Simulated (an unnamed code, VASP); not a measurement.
# ZnCd3Te2 in VASP and in the unnamed code

```xyz
6
Lattice="4.2171 2.4347 2.9943 -4.2171 2.4347 2.9943 0.0000 -4.8694 2.9943" Properties=species:S:1:pos:R:3 pbc="T T T"
Zn    0.0000    0.0000    4.4914
Cd   -2.1085    1.2174    1.4971
Cd    0.0000   -2.4347    1.4971
Cd    2.1085    1.2174    1.4971
Te    0.0000    0.0000    6.9239
Te    0.0000    0.0000    2.0588
```

Change from the starting cell: species swapped into the Ag3AuS2 type (R-3m, No. 166).

Alike in both runs: task relaxation of cell and atoms; functional PBE; k mesh 3 × 3 × 3; occupations gaussian, width 0.1 eV; no spin polarisation.

```csv
,VASP,unnamed code
version,VASP 6.6.1,unnamed code
potentials or method,"VASP PAW PBE potentials, release 64 (Zn, Cd, Te), cutoff 600 eV","scalar-relativistic, plane waves, PAW"
valence electrons in the cell,60,104
```

VASP gave:

| Property | Result |
| --- | --- |
| gap on the k mesh at the Fermi level, each at its own relaxed structure (eV) | none |
| relaxed volume (Å³/atom) | 46.94 |
| relaxed cell length with the largest relative difference (Å) | 6.776 |

Question: Which values does the unnamed code return?

Answer: gap on the k mesh at the Fermi level, each at its own relaxed structure (eV): none; relaxed volume (Å³/atom): 48.16; relaxed cell length with the largest relative difference (Å): 6.839.

A gap of «none» marks a metal or a gap that the smearing closes. VASP's potentials hold 60 valence electrons a cell and the unnamed code's 104, so a difference there can come from the potentials and not from the codes.

The k mesh is coarse, so the values compare programs but aren't converged. Spin-orbit coupling is off throughout. Noted on VASP's run: the volume moved by over 15 %.

Time and hardware:

- unnamed code: 268 s of wall time on 1 thread of an Intel Xeon at 2.5 GHz (Skylake/Cascade Lake), started by `dft run input.yaml --threads 1 --pin off --max-ram 2560MiB --backend cpu --events-out ev --progress --plain --runs-dir out`.

Each run was timed once on a host shared with other jobs, which can slow it. The unnamed code's time covers its whole relaxation, of 13 steps. The unnamed code was a development build. These times show the scale of the cost.
